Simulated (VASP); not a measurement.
# HfS2 in VASP: single point with PBE+D3(BJ)

Aim: the single point of HfS2 with PBE+D3(BJ).

Program: VASP 6.6.1. These are calculated values, not measurements. Logs are shortened: lines on timing, memory, paths and dates and some standing lists are left out, and cuts for length are marked.

## Step 1: The cell of the first run

The cell holds a slab with vacuum, 6 atoms: a = 3.513 Å, b = 3.513 Å, c = 23.780 Å, α = 90.00°, β = 90.00°, γ = 120.00°.

## Step 2: Single point, PBE+D3(BJ)

File INCAR:

```
ALGO = Normal
DIPOL = 0.5 0.5 0.401
EDIFF = 1E-6
ENCUT = 400
GGA = PE
GGA_COMPAT = False
IDIPOL = 3
ISIF = 2
ISMEAR = 0
ISYM = 0
IVDW = 12
LASPH = True
LCHARG = False
LDIPOL = True
LREAL = False
LWAVE = False
NBANDS = 31
NELM = 120
NELMDL = -8
PREC = Accurate
SIGMA = 0.05
```

File KPOINTS:

```
k-points
0
Gamma
  9 9 1
```

File POSCAR:

```
HfS2
1.0
    3.5128936377      0.0000000000      0.0000000000
   -1.7564468188      3.0422551310      0.0000000000
    0.0000000000      0.0000000000     23.7800058593
Hf S
2 4
Direct
    0.0000000000      0.0000000000      0.2552565168
    0.6666666667      1.3333333333      0.5466779307
    0.3333333333      0.6666666667      0.3212784292
    0.3333333333      0.6666666667      0.1892346043
    0.3333333333      0.6666666667      0.6126998431
    0.3333333333      0.6666666667      0.4806560182
```

Potentials or basis: VASP PAW PBE potentials, release 64 (Hf_pv, S).

Command:

```bash
> cat potpaw_PBE.64/Hf_pv/POTCAR potpaw_PBE.64/S/POTCAR > POTCAR
> mpirun -np 1 vasp_std > vasp.out
```

OUTCAR:

```text
EDIFF = 1E-6
   ENCUT = 400
   GGA = PE
   ISIF = 2
   ISMEAR = 0
   ISYM = 0
   IVDW = 12
   LASPH = True
   LREAL = False
   NELM = 120
   NELMDL = -8
   PREC = Accurate
 IVDW          = 12

 ion  position               nearest neighbor table
   1  0.000  0.000  0.255-   3 2.56   3 2.56   3 2.56   4 2.56   4 2.56   4 2.56
   2  0.667  0.333  0.547-   5 2.56   5 2.56   5 2.56   6 2.56   6 2.56   6 2.56
   3  0.333  0.667  0.321-   1 2.56   1 2.56   1 2.56
   4  0.333  0.667  0.189-   1 2.56   1 2.56   1 2.56
   5  0.333  0.667  0.613-   2 2.56   2 2.56   2 2.56
   6  0.333  0.667  0.481-   2 2.56   2 2.56   2 2.56

IMPORTANT INFORMATION: All symmetrisations will be switched off!
NOSYMM: (Re-)initialisation of all symmetry stuff for point group C_1.

----------------------------------------------------------------------------------------

                                     Primitive cell

  volume of cell :     254.1397

  direct lattice vectors                    reciprocal lattice vectors
     3.512893638  0.000000000  0.000000000     0.284665607  0.164351765  0.000000000
    -1.756446819  3.042255131  0.000000000     0.000000000  0.328703530  0.000000000
     0.000000000  0.000000000 23.780005859     0.000000000  0.000000000  0.042052134

  length of vectors
     3.512893638  3.512893638 23.780005859     0.328703530  0.328703530  0.042052134

  position of ions in fractional coordinates (direct lattice)
     0.000000000  0.000000000  0.255256517
     0.666666667  0.333333333  0.546677931
     0.333333333  0.666666667  0.321278429
     0.333333333  0.666666667  0.189234604
     0.333333333  0.666666667  0.612699843
     0.333333333  0.666666667  0.480656018

  ion indices of the primitive-cell ions
   primitive index   ion index
                 1           1
                 2           2
                 3           3
                 4           4
                 5           5
                 6           6

----------------------------------------------------------------------------------------

 KPOINTS: k-points

Automatic generation of k-mesh.
 Grid dimensions read from file:
 generate k-points for:    9    9    1

 Generating k-lattice:

[... 65 lines left out ...]
   IBRION =     -1    ionic relax: 0-MD 1-quasi-New 2-CG
   NFREE  =      0    steps in history (QN), initial steepest desc. (CG)
   ISIF   =      2    stress and relaxation
   ISYM   =      0    0-nonsym 1-usesym 2-fastsym
   POTIM  = 0.5000    time-step for ionic-motion
   TEBEG  =    0.0;   TEEND  =   0.0 temperature during run
   PSTRESS=    0.0 pullay stress
   NELECT =      44.0000    total number of electrons
   NUPDOWN=      -1.0000    fix difference up-down
   EMIN   =  10.00;   EMAX   =-10.00  energy-range for DOS
   EFERMI =   0.00;   METHOD = LEGACY
   ISMEAR =     0;   SIGMA  =   0.05  broadening in eV -4-tet -1-fermi 0-gaus
   EFERMI_NEDOS =   21; number of points for ismear=-14 and -15
   IALGO  =     38    algorithm
   IMIX   =      4    mixing-type and parameters
     AMIX     =   0.40;   BMIX     =  1.00
     AMIX_MAG =   1.60;   BMIX_MAG =  1.00
  volume/ion in A,a.u.               =      42.36       285.84
  Fermi-wavevector in a.u.,A,eV,Ry     =   0.912434  1.724251 11.327341  0.832536
  Thomas-Fermi vector in A             =   2.036829
   LORBIT       =      0    0 simple, 1 ext, 2 COOP (PROOUT), +10 PAW based schemes
   GGA     = PE    functional components
   LHFCALC =     F    Hartree Fock is set to
   AEXX    =    0.0000 exact exchange contribution
   IVDW    =    12    specifies the selected vdW correction
   LEPSILON=     F    determine dielectric tensor
   LRPA    =     F    only Hartree local field effects (RPA)
 non-spin polarized calculation
 Gauss-broadening in eV      SIGMA  =   0.05
  energy-cutoff  :      400.00
  volume of cell :      254.14
 maximum number of plane-waves:      4636
   NGX = 11   NGY = 11   NGZ = 77

 dipolmoment           0.000000      0.000000     -0.000013 electrons x Angstroem

 number of electron      43.9999991 magnetization

 dipolmoment           0.000000      0.000000      0.000004 electrons x Angstroem

 Free energy of the ion-electron system (eV)
  ---------------------------------------------------
  ext. energy  EPLUGINS =         0.00000000
  ---------------------------------------------------
  free energy    TOTEN  =       -44.53273153 eV

  energy without entropy =      -44.53273153  energy(sigma->0) =      -44.53273153

 E-fermi :  -1.3460     XC(G=0):  -5.5390

 val. band max:       -1.6016587148   @ k =  -0.2222   0.1111   0.0000
 cond. band min:      -0.6828968031   @ k =   0.4444   0.0000   0.0000
 fundamental gap:      0.9187619117
 Fermi energy:        -1.3459796811

 k-point     1 :       0.0000    0.0000    0.0000
  band No.  band energies     occupation
      1     -31.9012      2.00000
      2     -31.9012      2.00000
      3     -31.8793      2.00000
      4     -31.8793      2.00000
      5     -31.8793      2.00000
      6     -31.8793      2.00000
[... 805 lines left out ...]
     30       3.7178      0.00000
     31       4.4604      0.00000

 [... further k-points ...]

------------------------ aborting loop because EDIFF is reached ----------------------------------------

 vacuum level on the upper side and lower side of the slab       (xc-potential included)        -0.149        -0.149

 Edisp (eV)   -1.58612

 E8    (eV) :    -0.7024

  FORCE on cell =-STRESS in cart. coord.  units (eV):
  Direction    XX          YY          ZZ          XY          YZ          ZX
  --------------------------------------------------------------------------------------
  -------------------------------------------------------------------------------------
  Total      -0.65242    -0.65242    -0.82301     0.00000    -0.00000    -0.00000
  in kB      -4.11307    -4.11305    -5.18852     0.00001    -0.00000    -0.00000
  external pressure =       -4.47 kB  Pullay stress =        0.00 kB

 VOLUME and BASIS-vectors are now :
 -----------------------------------------------------------------------------
  energy-cutoff  :      400.00
  volume of cell :      254.14
      direct lattice vectors                 reciprocal lattice vectors
     3.512893638  0.000000000  0.000000000     0.284665607  0.164351765  0.000000000
    -1.756446819  3.042255131  0.000000000     0.000000000  0.328703530  0.000000000
     0.000000000  0.000000000 23.780005859     0.000000000  0.000000000  0.042052134

 POSITION                                       TOTAL-FORCE (eV/Angst)
 -----------------------------------------------------------------------------------
      0.00000      0.00000      6.07000         0.000000      0.000000      0.039612
      1.75645      1.01409     13.00000         0.000000      0.000000     -0.039553
     -0.00000      2.02817      7.64000        -0.000000      0.000000     -0.039080
     -0.00000      2.02817      4.50000        -0.000000     -0.000000      0.062183
     -0.00000      2.02817     14.57001        -0.000000     -0.000001     -0.061938
     -0.00000      2.02817     11.43000         0.000000      0.000000      0.038776
 -----------------------------------------------------------------------------------
    total drift:                               -0.000001     -0.000001     -0.000485

  FREE ENERGIE OF THE ION-ELECTRON SYSTEM (eV)
  ---------------------------------------------------
  free  energy   TOTEN  =       -46.1188504330 eV

  energy  without entropy=      -46.1188504330  energy(sigma->0) =      -46.11885043

 vacuum level on the upper side and lower side of the slab         5.034         5.035
```

OSZICAR:

```text
N       E                     dE             d eps       ncg     rms          rms(c)
DAV:   1     0.226070123971E+03    0.22607E+03   -0.18194E+04  2966   0.953E+02
DAV:   2    -0.257354526602E+02   -0.25181E+03   -0.24449E+03  3372   0.232E+02
DAV:   3    -0.475437095320E+02   -0.21808E+02   -0.21640E+02  3132   0.625E+01
[... 18 lines left out ...]
DAV:  22    -0.445327045634E+02   -0.25192E-04   -0.43100E-07  2244   0.188E-03    0.163E-03
DAV:  23    -0.445327240489E+02   -0.19485E-04   -0.63411E-07  2309   0.192E-03    0.119E-03
DAV:  24    -0.445327293530E+02   -0.53041E-05   -0.23158E-07  2220   0.984E-04    0.104E-03
DAV:  25    -0.445327310306E+02   -0.16775E-05   -0.63414E-08  2133   0.558E-04    0.365E-04
DAV:  26    -0.445327315267E+02   -0.49610E-06   -0.27180E-08  2132   0.426E-04
   1 F= -.46118850E+02 E0= -.46118850E+02  d E =-.920081E-14
```

Run time: 9.1 min. Hardware: 1 thread of Intel Xeon 8259CL, shared host; peak memory 0.39 GiB.

What came out:

| Quantity | Value |
| --- | --- |
| Free energy | -46.1189 eV |
| Largest force | 0.062 eV/Å |
| Band gap on the k mesh | 0.92 eV (least direct gap 1.25 eV) |
| Dispersion energy per atom | -0.264 eV |

Forces on the atoms (eV/Å):
```
Hf   0.000  0.000  0.040
Hf   0.000  0.000 -0.040
S    0.000  0.000 -0.039
S    0.000  0.000  0.062
S    0.000  0.000 -0.062
S    0.000  0.000  0.039
```

Caveat: spin-orbit coupling is left out, which moves the levels of the heavy elements.
